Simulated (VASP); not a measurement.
# Mg in VASP: single point with PBE+D3(BJ)

Aim: the single point of Mg with PBE+D3(BJ).

Everything below comes from runs of VASP 6.6.1. Logs are shortened: lines on timing, memory, paths and dates and some standing lists are left out, and cuts for length are marked.

## (1) The cell of the first run

The cell holds a slab with vacuum, 16 atoms: a = 6.298 Å, b = 6.298 Å, c = 28.010 Å, α = 90.00°, β = 90.00°, γ = 120.00°.

## (2) Single point, PBE+D3(BJ)

File INCAR:

```
PREC     = Accurate       # precision mode
ENCUT    = 520            # plane-wave cutoff, eV
EDIFF    = 1E-6           # SCF threshold, eV
ISMEAR   = 0              # smearing method
SIGMA    = 0.1            # smearing width, eV
LREAL    = False          # projectors in reciprocal space
LASPH    = True           # aspherical terms in the spheres
NELM     = 120            # most SCF steps
ALGO     = Normal         # electronic algorithm
ISIF     = 2              # what is computed and relaxed
LWAVE    = False          # write WAVECAR
LCHARG   = False          # write CHGCAR
LDIPOL   = True         
IDIPOL   = 3            
DIPOL    = 0.5 0.5 0.421
GGA      = PE             # functional
IVDW     = 12             # dispersion correction
NBANDS   = 30             # bands
GGA_COMPAT= False        
NELMDL   = -8
```

File KPOINTS:

```
Automatic mesh
0
Gamma
  4 4 1
```

File POSCAR:

```
Mg
1.0
    6.2975027423      0.0000000000      0.0000000000
   -3.1487513711      5.4537973552      0.0000000000
    0.0000000000      0.0000000000     28.0100793485
Mg
16
Direct
    0.3333333333      0.1666666667      0.2856114722
    0.3333333333      0.6666666667      0.2856114722
    0.8333333333      0.1666666667      0.2856114722
    0.8333333333      0.6666666667      0.2856114722
    0.1666666667      0.3333333333      0.3758394607
    0.1666666667      0.8333333333      0.3758394607
    0.6666666667      0.3333333333      0.3758394607
    0.6666666667      0.8333333333      0.3758394607
    0.3334546511      0.1664887019      0.4656808997
    0.3335711084      0.6666071408      0.4659554657
    0.8334878886      0.1664667974      0.4656635070
    0.8335531610      0.6666268121      0.4657139035
    0.1665033842      0.3321707099      0.5566338265
    0.1668039402      0.8333966821      0.5568321222
    0.6670929514      0.3329083952      0.5565240292
    0.6679156383      0.8334418276      0.5567819731
```

Potentials or basis: VASP PAW PBE potentials, release 64 (Mg).

Launch:

```sh
cat potpaw_PBE.64/Mg/POTCAR > POTCAR
mpirun -np 1 vasp_std > vasp.out
```

OUTCAR:

```text
PREC = Accurate
   ENCUT = 520
   EDIFF = 1E-6
   ISMEAR = 0
   LREAL = False
   LASPH = True
   NELM = 120
   ISIF = 2
   GGA = PE
   IVDW = 12
   NELMDL = -8
 IVDW          = 12

 ion  position               nearest neighbor table
   1  0.333  0.167  0.286-   5 3.11   6 3.11   7 3.11   2 3.15   2 3.15   4 3.15   4 3.15   3 3.15
                             3 3.15
   2  0.333  0.667  0.286-   6 3.11   5 3.11   8 3.11   1 3.15   1 3.15   3 3.15   3 3.15   4 3.15
                             4 3.15
   3  0.833  0.167  0.286-   7 3.11   8 3.11   5 3.11   4 3.15   4 3.15   2 3.15   2 3.15   1 3.15
                             1 3.15
   4  0.833  0.667  0.286-   8 3.11   7 3.11   6 3.11   3 3.15   3 3.15   1 3.15   1 3.15   2 3.15
                             2 3.15
   5  0.167  0.333  0.376-  11 3.10   9 3.11  10 3.11   1 3.11   2 3.11   3 3.11   6 3.15   6 3.15
                             8 3.15   8 3.15   7 3.15   7 3.15
   6  0.167  0.833  0.376-   9 3.10  12 3.10  10 3.11   2 3.11   1 3.11   4 3.11   5 3.15   5 3.15
                             7 3.15   7 3.15   8 3.15   8 3.15
   7  0.667  0.333  0.376-   9 3.10  12 3.11  11 3.11   3 3.11   4 3.11   1 3.11   8 3.15   8 3.15
                             6 3.15   6 3.15   5 3.15   5 3.15
   8  0.667  0.833  0.376-  11 3.10  12 3.11  10 3.11   4 3.11   3 3.11   2 3.11   7 3.15   7 3.15
                             5 3.15   5 3.15   6 3.15   6 3.15
   9  0.333  0.166  0.466-   6 3.10   7 3.10   5 3.11  13 3.13  15 3.13  14 3.13  12 3.15  10 3.15
                            11 3.15  11 3.15  10 3.15  12 3.15
  10  0.334  0.667  0.466-   8 3.11   5 3.11   6 3.11  13 3.13  14 3.13  16 3.13  11 3.15   9 3.15
                            12 3.15  12 3.15   9 3.15  11 3.15
  11  0.833  0.166  0.466-   8 3.10   5 3.10   7 3.11  15 3.13  13 3.13  16 3.13  12 3.15  10 3.15
                             9 3.15   9 3.15  10 3.15  12 3.15
  12  0.834  0.667  0.466-   6 3.10   7 3.11   8 3.11  15 3.13  16 3.13  14 3.13  11 3.15   9 3.15
                            10 3.15  10 3.15   9 3.15  11 3.15
  13  0.167  0.332  0.557-  10 3.13   9 3.13  11 3.13  16 3.14  14 3.14  15 3.15  15 3.15  14 3.16
                            16 3.16
  14  0.167  0.833  0.557-  10 3.13  12 3.13   9 3.13  16 3.14  13 3.14  15 3.15  15 3.15  13 3.16
                            16 3.16
  15  0.667  0.333  0.557-  11 3.13  12 3.13   9 3.13  13 3.15  16 3.15  14 3.15  14 3.15  16 3.15
                            13 3.15
  16  0.668  0.833  0.557-  12 3.13  10 3.13  11 3.13  13 3.14  14 3.14  15 3.15  15 3.15  14 3.16
                            13 3.16

  LATTYP: Found a hexagonal cell.
 ALAT       =     6.2975027423
 C/A-ratio  =     4.4478074079

  Lattice vectors:

 A1 = (   6.2975027423,   0.0000000000,   0.0000000000)
 A2 = (  -3.1487513711,   5.4537973552,   0.0000000000)
 A3 = (   0.0000000000,   0.0000000000,  28.0100793485)

Analysis of symmetry for initial positions (statically):
=====================================================================
 Subroutine PRICEL returns:
 Original cell was already a primitive cell.
[... 158 lines left out ...]
  Thomas-Fermi vector in A             =   1.547222
   LORBIT       =      0    0 simple, 1 ext, 2 COOP (PROOUT), +10 PAW based schemes
   GGA     = PE    functional components
   LHFCALC =     F    Hartree Fock is set to
   AEXX    =    0.0000 exact exchange contribution
   IVDW    =    12    specifies the selected vdW correction
   LEPSILON=     F    determine dielectric tensor
   LRPA    =     F    only Hartree local field effects (RPA)
 non-spin polarized calculation
 Gauss-broadening in eV      SIGMA  =   0.10
  energy-cutoff  :      520.00
  volume of cell :      962.01
 maximum number of plane-waves:     25911
 NGX is ok and might be reduce to    48

 dipolmoment           0.000000      0.000000      0.000138 electrons x Angstroem

 number of electron      32.0000000 magnetization

 dipolmoment           0.000000      0.000000     -0.000299 electrons x Angstroem

 Free energy of the ion-electron system (eV)
  ---------------------------------------------------
  ext. energy  EPLUGINS =         0.00000000
  ---------------------------------------------------
  free energy    TOTEN  =       -21.73133640 eV

  energy without entropy =      -21.67173280  energy(sigma->0) =      -21.70153460

 E-fermi :  -1.3991     XC(G=0):  -3.7746

 val. band max:       -1.4149544702   @ k =   0.0000   0.2500   0.0000
 cond. band min:      -1.3942682972   @ k =  -0.2500   0.5000   0.0000
 fundamental gap:      0.0206861730
 Fermi energy:        -1.3991488404

 k-point     1 :       0.0000    0.0000    0.0000
  band No.  band energies     occupation
      1      -8.0457      2.00000
      2      -7.2106      2.00000
      3      -5.8661      2.00000
      4      -4.0208      2.00000
      5      -3.1664      2.00000
      6      -3.1641      2.00000
[... 299 lines left out ...]
     27       1.6092      0.00000
     28       2.0910      0.00000
 [bands above 28 left out]

------------------------ aborting loop because EDIFF is reached ----------------------------------------

 vacuum level on the upper side and lower side of the slab       (xc-potential included)        -0.141        -0.140

 Edisp (eV)   -3.72709

 E8    (eV) :    -1.6874

  FORCE on cell =-STRESS in cart. coord.  units (eV):
  Direction    XX          YY          ZZ          XY          YZ          ZX
  --------------------------------------------------------------------------------------
  -------------------------------------------------------------------------------------
  Total      -2.29532    -2.30008     0.27081    -0.00313     0.01024    -0.02028
  in kB      -3.82272    -3.83064     0.45101    -0.00521     0.01706    -0.03378
  external pressure =       -2.40 kB  Pullay stress =        0.00 kB

 VOLUME and BASIS-vectors are now :
 -----------------------------------------------------------------------------
  energy-cutoff  :      520.00
  volume of cell :      962.01
      direct lattice vectors                 reciprocal lattice vectors
     6.297502742  0.000000000  0.000000000     0.158793103  0.091679241  0.000000000
    -3.148751371  5.453797355  0.000000000     0.000000000  0.183358481  0.000000000
     0.000000000  0.000000000 28.010079348     0.000000000  0.000000000  0.035701434

 POSITION                                       TOTAL-FORCE (eV/Angst)
 -----------------------------------------------------------------------------------
      1.57438      0.90897      8.00000         0.000616      0.000471     -0.032767
     -0.00000      3.63586      8.00000         0.000173     -0.000171     -0.032687
      4.72313      0.90897      8.00000        -0.000465      0.000358     -0.032859
      3.14875      3.63586      8.00000        -0.000019     -0.000793     -0.032401
      0.00000      1.81793     10.52729         0.000978      0.003443      0.040947
     -1.57438      4.54483     10.52729         0.003532     -0.002443      0.041111
[... 8 lines left out ...]
      3.15277      1.81561     15.58828        -0.003261      0.002020      0.007096
      1.58190      4.54542     15.59551        -0.017253     -0.010902     -0.000190
 -----------------------------------------------------------------------------------
    total drift:                                0.000001     -0.000002      0.000035

  FREE ENERGIE OF THE ION-ELECTRON SYSTEM (eV)
  ---------------------------------------------------
  free  energy   TOTEN  =       -25.4584230962 eV

  energy  without entropy=      -25.3988194978  energy(sigma->0) =      -25.42862130

 vacuum level on the upper side and lower side of the slab         2.303         2.303
```

OSZICAR:

```text
N       E                     dE             d eps       ncg     rms          rms(c)
DAV:   1     0.788371629160E+02    0.78837E+02   -0.76896E+03   600   0.687E+02
DAV:   2    -0.172721851926E+02   -0.96109E+02   -0.87716E+02   866   0.956E+01
DAV:   3    -0.224698585399E+02   -0.51977E+01   -0.49710E+01   696   0.222E+01
[... 17 lines left out ...]
DAV:  21    -0.217313181225E+02   -0.46867E-04   -0.23014E-06   580   0.295E-03    0.885E-04
DAV:  22    -0.217313292775E+02   -0.11155E-04   -0.44769E-07   568   0.169E-03    0.262E-04
DAV:  23    -0.217313341263E+02   -0.48488E-05   -0.14793E-07   428   0.861E-04    0.147E-04
DAV:  24    -0.217313356755E+02   -0.15492E-05   -0.72722E-08   428   0.541E-04    0.710E-05
DAV:  25    -0.217313363984E+02   -0.72296E-06   -0.32254E-08   428   0.377E-04
   1 F= -.25458423E+02 E0= -.25428621E+02  d E =-.596036E-01
```

It took 11 min on 1 thread of Intel Xeon 8481C, shared host; peak memory 0.99 GiB.

What came out:

| Property | Result |
| --- | --- |
| Free energy | -25.4584 eV |
| Largest force | 0.041 eV/Å |
| Band gap on the k mesh | zero (bands 16 and 17 overlap by 1.18 eV) |
| Dispersion energy per atom | -0.233 eV |

Forces in eV/Å, atoms in the order of the input:
```
Mg   0.001  0.000 -0.033
Mg   0.000  0.000 -0.033
Mg   0.000  0.000 -0.033
Mg   0.000 -0.001 -0.032
Mg   0.001  0.003  0.041
Mg   0.004 -0.002  0.041
Mg   0.001  0.000  0.037
Mg  -0.002 -0.003  0.041
Mg   0.001  0.000 -0.006
Mg  -0.001  0.000 -0.020
Mg   0.000  0.000 -0.006
Mg   0.001 -0.001 -0.007
Mg   0.003  0.020  0.006
Mg   0.013 -0.009 -0.002
Mg  -0.003  0.002  0.007
Mg  -0.017 -0.011  0.000
```

Levels at points of the mesh, in eV from the Fermi level:
```csv
k point,band 12,band 13,band 14,band 15,band 16,band 17,band 18,band 19,band 20,band 21
"(0.00, 0.00, 0.00)",-1.02,-1.02,-0.92,-0.92,-0.91,-0.88,0.42,0.42,0.43,0.59
"(0.50, 0.00, 0.00)",-1.40,-0.83,-0.83,0.30,0.30,0.76,0.76,1.76,1.76,2.21
"(0.00, 0.50, 0.00)",-1.40,-0.84,-0.83,0.30,0.30,0.76,0.76,1.76,1.76,2.21
"(0.50, 0.50, 0.00)",-1.40,-0.83,-0.83,0.30,0.30,0.76,0.76,1.76,1.76,2.21
```

The gap in the log of VASP goes by the Fermi energy; the results here count the filled bands.